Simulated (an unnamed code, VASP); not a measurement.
# One calculation of Si, two programs

```
CELL_PARAMETERS angstrom
2.68955 0.00000 0.00000
-1.34477 2.32922 0.00000
0.00000 0.00000 4.57256
ATOMIC_POSITIONS crystal
Si 0.33333 0.66667 0.25000
Si 0.66667 0.33333 0.75000
```

Alike in both runs: task single point; functional PBEsol; k mesh 15 × 15 × 8; occupations fermi-dirac, width 0.05 eV; no spin polarisation.

|  | VASP | unnamed code |
| --- | --- | --- |
| version | VASP 6.6.1 | unnamed code |
| potentials or method | VASP PAW PBE potentials, release 64 (Si), cutoff 500 eV | all-electron LAPW, scalar-relativistic |

```tsv
	VASP	unnamed code	unnamed code less VASP
pressure (GPa)	-2.4	-2.5	-0.08
traceless stress, the component that is largest in VASP (GPa)	-0.08	-0.07	+0.010
```

VASP's potentials were made for PBE, not for PBEsol. The unnamed code ran all-electron here, and VASP with PAW potentials.

Run times:

|  | VASP | unnamed code |
| --- | --- | --- |
| wall time | not given | 4.3 s |
| run on | 1 core | 1 thread |
| processor | Intel Xeon Platinum 8375C (Ice Lake) | not recorded |
| launch command | `mpirun -np 1 vasp_std > vasp.out` | `dft run input.yaml --threads 1 --pin off --max-ram 2048MiB --backend cpu --events-out ev --progress --plain --runs-dir out` |

Each time is that of a single run on a host shared with other jobs, which can slow it. A time includes anything else that the run computed. The unnamed code was a development build. These times show the scale of the cost.
